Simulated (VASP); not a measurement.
Here is a VASP 6.6.1 calculation.

Contents of INCAR:

```
GGA = RE
ISMEAR = 0
SIGMA = 0.03
LWAVE = False
LCHARG = False
ISIF = 0
NSW = 120
PREC = Accurate
LASPH = True
LREAL = False
ALGO = Normal
EDIFF = 1E-6
NELM = 120
GGA_COMPAT = False
IBRION = 2
EDIFFG = -0.01
NELMIN = 4
ENCUT = 310
EFERMI = MIDGAP
NELMDL = -8
```

The input KPOINTS:

```
k-points
0
Gamma
  1 1 1
```

File POSCAR:

```
TlBr
1.0
    9.0000000000      0.0000000000      0.0000000000
    0.0000000000      9.0000000000      0.0000000000
    0.0000000000      0.0000000000     12.0000000000
Br Tl
1 1
Direct
    0.5181470000      0.4999800000      0.3981770000
    0.4965450000      0.4996090000      0.6073540000
```

Potentials or basis: VASP PAW PBE potentials, release 64 (Br, Tl_d).

Launch:

```sh
$ cat potpaw_PBE.64/Br/POTCAR potpaw_PBE.64/Tl_d/POTCAR > POTCAR
$ mpirun -np 1 vasp_gam > vasp.out
```

(1) Predict the energy gained by relaxing.

(2) Estimate the gap between the frontier levels.

## Answers

(1) 62.0 meV/atom.

(2) 3.70 eV.

Caveat: the cell differs from its parent crystal (atoms moved at random); spin-orbit coupling is left out, which moves the levels of the heavy elements.

Time and hardware: the revPBE relaxation behind this (2 atoms in its input) took 89 s (wall time) on one MPI rank of Intel Xeon Platinum 8259CL (Skylake/Cascade Lake). The host was shared with other jobs, which can slow a run.
